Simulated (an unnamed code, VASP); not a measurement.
## SrLaMg6 in VASP and in the unnamed code

INCAR

```
SYSTEM = SrLaMg6
PREC = Accurate
ENCUT = 520
EDIFF = 1E-7
ISMEAR = -1
SIGMA = 0.05
LREAL = .FALSE.
LASPH = .TRUE.
NELM = 100
ALGO = Fast
ISIF = 2
LWAVE = .FALSE.
LCHARG = .FALSE.
GGA = PE
NBANDS = 26
```

File KPOINTS:

```
Automatic mesh
0
G
  5 5 5
  0 0 0
```

Contents of POSCAR:

```
SrLaMg6
1.0
    5.3928260000      0.0000000000      0.0000000000
    0.0000000000      3.7249795000      5.8002575000
    0.0000000000     -3.7249795000      5.8002575000
La Sr Mg
1 1 6
Direct
    0.5000000000      0.8452680000      0.8452680000
    0.5000000000      0.3379670000      0.3379670000
    0.0000000000      0.1455890000      0.1455890000
    0.0000000000      0.6564990000      0.6564990000
    0.0000000000      0.6789860000      0.1668880000
    0.0000000000      0.1668880000      0.6789860000
    0.5000000000      0.8293720000      0.3394360000
    0.5000000000      0.3394360000      0.8293720000
```

The input input.yaml:

```yaml
crystal:
  lattice:
    - [5.392826, 0.0, 0.0]
    - [0.0, 3.7249795, 5.8002575]
    - [0.0, -3.7249795, 5.8002575]
  atoms:
    - { symbol: La, position: [0.5, 0.845268, 0.845268] }
    - { symbol: Sr, position: [0.5, 0.337967, 0.337967] }
    - { symbol: Mg, position: [0.0, 0.145589, 0.145589] }
    - { symbol: Mg, position: [0.0, 0.656499, 0.656499] }
    - { symbol: Mg, position: [0.0, 0.678986, 0.166888] }
    - { symbol: Mg, position: [0.0, 0.166888, 0.678986] }
    - { symbol: Mg, position: [0.5, 0.829372, 0.339436] }
    - { symbol: Mg, position: [0.5, 0.339436, 0.829372] }
hamiltonian:
  xc: pbe
  pseudopotentials: { kind: paw }
kpoints:
  mp_grid: { grid: [5, 5, 5] }
scf:
  occupations: { method: fermi_dirac, width: 0.05 }
output:
  forces: true
  stress: true
  eigenvalues: true
```

Alike in both runs: task single point; functional PBE; k mesh 5 × 5 × 5; occupations fermi-dirac, width 0.05 eV; no spin polarisation.

|  | VASP | unnamed code |
| --- | --- | --- |
| version | VASP 6.6.1 | unnamed code |
| potentials or method | VASP PAW PBE potentials, release 64 (La, Sr_sv, Mg) | unnamed-code PAW |
| plane-wave cutoff (eV) | 520 | 420 |
| valence electrons in the cell | 33 | 81 |

```tsv
	VASP	unnamed code	unnamed code less VASP
gap on the k mesh at the Fermi level (eV)	none	none	-
pressure (GPa)	0.0	0.0	+0.06
traceless stress, the component that is largest in VASP (GPa)	0.12	0.10	-0.020
rms of the force components (eV/Å)	0.047	0.046	-0.0004
```

Atom by atom the forces differ by 0.001 eV/Å (rms over components). A gap of «none» marks a metal or a gap that the smearing closes. VASP's potentials hold 33 valence electrons a cell and the unnamed code's 81, so a difference there can come from the potentials and not from the codes.

Spin-orbit coupling is off throughout.

Time and hardware:

- unnamed code: 7 s of wall time on 4 threads of an Arm Neoverse V1, started by `dft run input.yaml --threads 4 --pin off --max-ram 10240MiB --backend cpu --events-out ev --progress --plain --runs-dir out`.

Each time is that of a single run on a shared host, so it is rough. A time includes anything else that the run computed. The unnamed code was a development build.
